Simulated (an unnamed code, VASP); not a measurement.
# AlIn2Sb2As: VASP beside the unnamed code

The input INCAR:

```
  PREC = Accurate
  ENCUT = 600
  EDIFF = 1E-6
  ISMEAR = 0
  SIGMA = 0.1
  LREAL = F
  LASPH = T
  NELM = 80
  ALGO = Normal
  ISIF = 3
  LWAVE = F
  LCHARG = F
  GGA = PE
  IBRION = 2
  NSW = 90
  EDIFFG = -0.04
```

Contents of KPOINTS:

```
Automatic mesh
0
Gamma
  6 6 2
```

The input POSCAR:

```
AlIn2Sb2As
1.0
    4.4922533700      0.0000000000      0.0000000000
   -2.2461266800      3.8904055400      0.0000000000
    0.0000000000      0.0000000000      7.5424408200
Al In Sb As
1 2 2 1
Direct
    0.0000000000      0.0000000000      0.0000000000
    0.3333333300      0.6666666700      0.3393990100
    0.6666666700      0.3333333300      0.6606009900
    0.3333333300      0.6666666700      0.7311559900
    0.6666666700      0.3333333300      0.2688440100
    0.0000000000      0.0000000000      0.5000000000
```

Input for the unnamed code:

```yaml
crystal:
  lattice:
    - [4.49225337, 0.0, 0.0]
    - [-2.24612668, 3.89040554, 0.0]
    - [0.0, 0.0, 7.54244082]
  atoms:
    - { symbol: Al, position: [0.0, 0.0, 0.0] }
    - { symbol: In, position: [0.33333333, 0.66666667, 0.33939901] }
    - { symbol: In, position: [0.66666667, 0.33333333, 0.66060099] }
    - { symbol: Sb, position: [0.33333333, 0.66666667, 0.73115599] }
    - { symbol: Sb, position: [0.66666667, 0.33333333, 0.26884401] }
    - { symbol: As, position: [0.0, 0.0, 0.5] }
basis:
  ecutwfc: 420
kpoints:
  mp_grid: { grid: [6, 6, 2] }
hamiltonian:
  xc: pbe
scf:
  occupations: { method: gaussian, width: 0.1 }
  lower_state_search: "off"
output:
  forces: true
  stress: true
  eigenvalues: true
relax:
  adjacent_minimum: "off"
  f_tol: 0.04
  max_steps: 70
  cell: { stress_tol: 0.4 }
```

Change from the starting cell: species swapped into the LiCeCu2P2 type (P-3m1, No. 164).

Alike in both runs: task relaxation of cell and atoms; functional PBE; k mesh 6 × 6 × 2; occupations gaussian, width 0.1 eV; no spin polarisation.

|  | VASP | unnamed code |
| --- | --- | --- |
| version | VASP 6.6.1 | unnamed code |
| potentials or method | VASP PAW PBE potentials, release 64 (Al, In_d, Sb, As) | scalar-relativistic, plane waves, PAW |
| plane-wave cutoff (eV) | 600 | 420 |
| valence electrons in the cell | 44 | 74 |

```csv
,VASP,unnamed code,unnamed code less VASP
"gap on the k mesh at the Fermi level, each at its own relaxed structure (eV)",none,none,-
relaxed volume (Å³/atom),25.51,24.85,-0.657
relaxed length of the cell vector where the two differ most in proportion (Å),5.672,7.128,+1.4560
```

A gap of «none» marks a metal or a gap that the smearing closes. One of these differences is far larger than is usual between the two programs; its cause wasn't traced. VASP's potentials hold 44 valence electrons a cell and the unnamed code's 74, so a difference there can come from the potentials and not from the codes.

The k mesh is coarse, so the values compare programs but aren't converged. Spin-orbit coupling is off throughout. Noted on VASP's run: the volume moved by over 15 %.

Cost of the runs:

|  | VASP | unnamed code |
| --- | --- | --- |
| wall time | not given | 60 s |
| run on | 1 core | 1 thread |
| processor | Intel Xeon 6975P-C (Granite Rapids) | Arm Neoverse V2 |
| launch command | `mpirun -np 1 vasp_std > vasp.out` | `dft run input.yaml --threads 1 --pin off --max-ram 2560MiB --backend cpu --events-out ev --progress --plain --runs-dir out` |

Each run was timed once on a shared host, so it is rough. The unnamed code's time covers its whole relaxation, of 11 steps. The unnamed code was a development build.
